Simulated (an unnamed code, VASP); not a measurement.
## YbI2 in VASP and in the unnamed code

```
Yb I
1.0
     4.49570    0.00000    0.00000
    -2.24785    3.89339    0.00000
     0.00000    0.00000    7.69703
Yb I
1 2
Direct
  0.00000 0.00000 0.00000
  0.33333 0.66667 0.76912
  0.66667 0.33333 0.23088
```

Alike in both runs: task single point; functional PBEsol; k mesh 6 × 6 × 3; occupations fermi-dirac, width 0.05 eV; collinear spin; Hubbard terms Yb f U = 1.0 eV.

```csv
,VASP,unnamed code
version,VASP 6.6.1,unnamed code
potentials or method,"VASP PAW PBE potentials, release 64 (Yb, I), cutoff 520 eV","all-electron LAPW, scalar-relativistic"
```

```csv
,VASP,unnamed code,unnamed code less VASP
pressure (GPa),-1.2,-1.1,+0.10
"traceless stress, the component that is largest in VASP (GPa)",0.24,0.21,-0.030
rms of the force components (eV/Å),0.088,0.082,-0.0062
net moment per atom (μB),0.00,0.00,0.000
```

VASP's potentials were made for PBE, not for PBEsol. The programs project onto different local orbitals, so the same U acts differently, and such runs can settle in different states. Atom by atom the forces differ by 0.006 eV/Å (rms over components). The unnamed code ran all-electron here, and VASP with PAW potentials. The unnamed code's warnings: seeded moment not kept.

Neither program's run includes spin-orbit coupling.

Time and hardware:

- unnamed code: 43 s of wall time on 2 threads of an Arm Neoverse V1, started by `dft run input.yaml --threads 2 --pin off --max-ram 6144MiB --backend cpu --events-out ev --progress --plain --runs-dir out`.

Each time is that of a single run on a host shared with other jobs, which can slow it. A run may also have computed things that aren't shown. The unnamed code was a development build.
